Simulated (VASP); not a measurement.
A run of VASP 6.6.1 is set up as follows.

INCAR

```
PREC = Accurate
ENCUT = 520
EDIFF = 1E-8
ISMEAR = 0
SIGMA = 0.01
LREAL = F
LASPH = T
NELM = 80
ALGO = Normal
ISIF = 2
LWAVE = F
LCHARG = F
GGA = PS
NBANDS = 28
IBRION = 8
NSW = 1
```

KPOINTS

```
regular mesh
0
Gamma
  4 4 4
```

File POSCAR:

```
BaTiO3
1.0
    3.9998000000      0.0000000000      0.0000000000
    0.0000000000      3.9998000000      0.0000000000
    0.0000000000      0.0000000000      4.0180000000
Ba Ti O
1 1 3
Direct
    0.0000000000      0.0000000000      0.0000000000
    0.5000000000      0.5000000000      0.4900000000
    0.5000000000      0.5000000000      0.0190000000
    0.5000000000      0.0000000000      0.5170000000
    0.0000000000      0.5000000000      0.5170000000
```

Potentials or basis: VASP PAW PBE potentials, release 64 (Ba_sv, Ti_sv, O).

Run with:

```console
$ cat potpaw_PBE.64/Ba_sv/POTCAR potpaw_PBE.64/Ti_sv/POTCAR potpaw_PBE.64/O/POTCAR > POTCAR
$ mpirun -np 1 vasp_std > vasp.out
```

Question: Estimate the highest phonon frequency at Γ, LO-TO splitting left out.

Answer: 476 cm⁻¹.

Question: What does it give for the most unstable mode?

Answer: 227i cm⁻¹.

Phonon frequencies in cm⁻¹ (negative: imaginary):
```csv
q point,frequencies
"(0.000, 0.000, 0.000)",-227 -227 0 0 0 169 173 173 204 282 282 291 455 455 476
```

Caveat: the k points lie up to 0.39 Å⁻¹ apart; the cell stands under pressure or tension, which shifts response properties; some modes are imaginary.

The PBEsol phonon run behind this needed 28 min (wall time) on one MPI rank of virtual AMD Turin. The host was shared, so the time is rough.
